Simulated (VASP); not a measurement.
Runs of VASP 6.6.1 on HfSi (zincblende type). The structure is that of space group F-43m (No. 216), or close to it. The cells are those of the table. 

| task | cell | k mesh | cutoff (eV) | gap on the mesh (eV) | pressure (GPa) |
| --- | --- | --- | --- | --- | --- |
| single point | a = 4.192 Å, angles 60.0°, 2 atoms | 12 × 12 × 12 | 520 | none | 0.1 |
| single point | a = 4.121 Å, angles 60.0°, 2 atoms | 12 × 12 × 12 | 520 | none | 4.1 |
| relaxation of cell and atoms | relaxed from a = 4.353 Å, angles 60.0°, 2 atoms | 12 × 12 × 12 | 600 | none | 0.0 |
| single point | a = 3.631 Å, angles 60.0°, 2 atoms | 12 × 12 × 12, shifted | 520 | none | (a) |

Alike in all rows: level LDA; potentials or basis VASP PAW LDA potentials, release 64 (Hf_pv, Si); no spin polarisation; smearing fermi-dirac 0.08 eV.

Problem. Fill in the values left out.

Solution. (a) 63.0.

Caveats: spin-orbit coupling is left out, which moves the levels of the heavy elements; the cell stands under pressure (at least some runs).

A k mesh can miss the band edges, and the runs leave out spin-orbit coupling on Hf.

A gap of «none» marks levels without a gap at the run's occupations.

Wall time of the runs with 2 atoms in the input: LDA single point (3 runs), 14 s to 9.8 min each; LDA cell relaxation, 59 s. They ran on one MPI rank of Intel Xeon 6975P-C (Granite Rapids). Launch command: `mpirun -np 1 vasp_std > vasp.out`. This isn't a like-for-like benchmark. The hosts were shared with other jobs, which can slow a run.
